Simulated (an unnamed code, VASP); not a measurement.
KSnN3 in VASP and in the unnamed code

```
Sn K N
1.0
     4.10833    0.00000    0.00000
     0.00000    4.10833    0.00000
     0.00000    0.00000    4.10833
Sn K N
1 1 3
Direct
  0.00000 0.00000 0.00000
  0.50000 0.50000 0.50000
  0.50000 0.00000 0.00000
  0.00000 0.50000 0.00000
  0.00000 0.00000 0.50000
```

Alike in both runs: task single point; functional r2SCAN; k mesh 6 × 6 × 6; no spin polarisation.

|  | VASP | unnamed code |
| --- | --- | --- |
| version | VASP 6.6.1 | unnamed code |
| potentials or method | VASP PAW PBE potentials, release 64 (Sn_d, K_sv, N) | PAW plane waves |
| plane-wave cutoff (eV) | 660 | 500 |
| occupations | methfessel-paxton of order 1, width 0.0131 eV | cold, width 0.0131 eV |
| valence electrons in the cell | 38 | 38 |

```tsv
	VASP	unnamed code	unnamed code less VASP
pressure (GPa)	11.9	11.5	-0.47
```

VASP's potentials were made for PBE, not for r2SCAN.
